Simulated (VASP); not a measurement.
Set up this calculation in VASP 6.6.1, as the native input.

```yaml
Task: single point
Functional: PBE
Potentials_or_basis: VASP PAW PBE potentials, release 64 (Mg)
Cutoff: 600 eV
k_mesh: 16 × 16 × 9
Occupations: fermi-dirac, width 0.05 eV
Spin: no spin polarisation
Dipole_correction: no
Further_INCAR_settings: ALGO = Normal; EDIFF = 1e-06; NBANDS = 9
```

The structure of Mg lies in POSCAR:

```
Mg
1.0
    3.1998719907      0.0000000000      0.0000000000
   -1.5999359954      2.7711704328      0.0000000000
    0.0000000000      0.0000000000      5.1784189975
Mg
2
Direct
    0.3333333333      0.6666666667      0.2500000000
    0.6666666667      0.3333333333      0.7500000000
```

These files were run (other wordings do the same):

INCAR

```
PREC = Accurate ; ENCUT = 600
EDIFF = 1E-6 ; ISMEAR = -1
SIGMA = 0.05 ; LREAL = False
LASPH = True ; NELM = 120
ALGO = Normal ; ISIF = 2
LWAVE = False ; LCHARG = False
GGA = PE ; NBANDS = 9
GGA_COMPAT = False
```

KPOINTS

```
Automatic mesh
0
Gamma
  16 16 9
```

Potentials or basis: VASP PAW PBE potentials, release 64 (Mg).

Run with:

```console
$ cat potpaw_PBE.64/Mg/POTCAR > POTCAR
$ mpirun -np 1 vasp_std > vasp.out
```

Results of the run:

The pressure is -0.1 GPa. The band gap on the k mesh is zero (bands 2 and 3 overlap by 2.20 eV).

It took 44 s on 1 thread of Intel Xeon 8481C (shared host), peak memory 0.22 GiB.
